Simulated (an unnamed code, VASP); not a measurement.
Al2H: VASP beside the unnamed code

```
Al H
1.0
     4.44380    0.00000    0.00000
    -2.22190    3.84844    0.00000
     0.00000    0.00000    5.60176
Al H
4 2
Direct
  0.00000 0.00000 0.74349
  0.00000 0.00000 0.25651
  0.33333 0.66667 0.50000
  0.66667 0.33333 0.50000
  0.00000 0.00000 0.00000
  0.00000 0.00000 0.50000
```

Alike in both runs: task relaxation of cell and atoms; functional PBE; k mesh 4 × 4 × 3; occupations gaussian, width 0.2 eV; no spin polarisation.

|  | VASP | unnamed code |
| --- | --- | --- |
| version | VASP 6.6.1 | unnamed code |
| potentials or method | VASP PAW PBE potentials, release 64 (Al, H), cutoff 500 eV | scalar-relativistic, plane waves, PAW |
| valence electrons in the cell | 14 | 14 |

|  | VASP | unnamed code | unnamed code less VASP |
| --- | --- | --- | --- |
| gap on the k mesh at the Fermi level, each at its own relaxed structure (eV) | none | none | - |
| relaxed volume (Å³/atom) | 19.42 | 19.22 | -0.200 |
| relaxed cell length with the largest relative difference (Å) | 6.932 | 6.907 | -0.0241 |

A gap of «none» marks a metal or a gap that the smearing closes.

The k mesh is coarse, so the values compare programs but aren't converged. Noted on VASP's run: the volume moved by over 15 %.

How long it took:

- unnamed code: 8.9 s of wall time on 1 thread of an Arm Neoverse V2, started by `dft run input.yaml --threads 1 --pin off --max-ram 2560MiB --backend cpu --events-out ev --progress --plain --runs-dir out`.

Each run was timed once on a shared host, so it is rough. The unnamed code's time covers its whole relaxation, of 8 steps. The unnamed code was a development build.
